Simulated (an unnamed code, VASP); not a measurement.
One calculation of AlN, two programs

```
Al N
1.0
     2.69235    0.00000    0.00000
     0.00000    2.69235    0.00000
     0.00000    0.00000    5.00326
Al N
1 1
Direct
  0.50000 0.50000 0.50000
  0.00000 0.00000 0.50000
```

Alike in both runs: functional PBE; k mesh 10 × 10 × 6; occupations gaussian, width 0.02 eV; no spin polarisation.

The unnamed code relaxed the structure, and its values are those at the end. VASP's run is a single point on that final structure, the one shown.

|  | VASP | unnamed code |
| --- | --- | --- |
| version | VASP 6.6.1 | unnamed code |
| potentials or method | VASP PAW PBE potentials, release 64 (Al, N) | scalar-relativistic, plane waves, PAW |
| plane-wave cutoff (eV) | 520 | 420 |
| valence electrons in the cell | 8 | 8 |

The unnamed code gave:

```
gap on the k mesh at the Fermi level (eV) : 0.94
least direct gap on the mesh (eV)         : 1.88
pressure (GPa)                            : 0.0
```

Q: Which values does VASP return?

A: gap on the k mesh at the Fermi level (eV): 0.94; least direct gap on the mesh (eV): 1.89; pressure (GPa): -0.1.

Time and hardware:

|  | unnamed code | VASP |
| --- | --- | --- |
| wall time | 20 s | not given |
| run on | 1 thread | 1 core |
| processor | Arm Neoverse V2 | Intel Xeon Platinum 8259CL (Skylake/Cascade Lake) |
| launch command | `dft run input.yaml --threads 1 --pin off --max-ram 2048MiB --backend cpu --events-out ev --progress --plain --runs-dir out` | `mpirun -np 1 vasp_std > vasp.out` |

Each time is that of a single run on a shared host, so it is rough. The unnamed code's time covers its whole relaxation, of 15 steps. The unnamed code was a development build. These times show the scale of the cost.
